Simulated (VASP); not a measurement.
A run of VASP 6.6.1 is set up as follows.

The input INCAR:

```
SYSTEM = CuTe
  ALGO = Normal
  EDIFF = 1E-6
  ENCUT = 600
  GGA = CA
  GGA_COMPAT = .False.
  ISIF = 2
  ISMEAR = 0
  ISPIN = 2
  LASPH = .True.
  LCHARG = .False.
  LDAU = .True.
  LDAUJ = 0 0
  LDAUL = 2 -1
  LDAUPRINT = 1
  LDAUTYPE = 2
  LDAUU = 4 0
  LMAXMIX = 4
  LORBIT = 11
  LREAL = .False.
  LWAVE = .False.
  MAGMOM = 0.5 0
  NBANDS = 20
  NELM = 200
  NUPDOWN = 0.5
  PREC = Accurate
  SIGMA = 0.05
```

Contents of KPOINTS:

```
k-points
0
Gamma
  6 6 5
  0 0 0
```

File POSCAR:

```
CuTe
1.0
    3.8616632900      0.0000000000      0.0000000000
   -1.9308316500      3.3442985100      0.0000000000
    0.0000000000      0.0000000000      3.7687920500
Cu Te
1 1
Direct
    0.0000000000      0.0000000000      0.0000000000
    0.6666666667      0.3333333333      0.5000000000
```

Potentials or basis: VASP PAW LDA potentials, release 64 (Cu, Te).

Command:

```bash
$ cat potpaw_LDA.64/Cu/POTCAR potpaw_LDA.64/Te/POTCAR > POTCAR
$ mpirun -np 1 vasp_std > vasp.out
```

**Question.** Estimate the pressure.

**Answer.** -10.0 GPa.

Stress tensor (GPa, compression positive):
```
 -8.73   0.00   0.00
  0.00  -8.73   0.00
  0.00   0.00 -12.64
```

Caveat: the cell stands under tension; the total moment is fixed, so each spin has its own Fermi level and the state may be an excited one; a cell with one magnetic atom can't hold antiferromagnetic order, which such compounds often take; the U is typed as a test and isn't derived for this compound.

The LDA+U single point behind this (2 atoms in its input) needed 31 s of wall time on one MPI rank of Intel Xeon 8481C. The host was shared, so the time is rough.
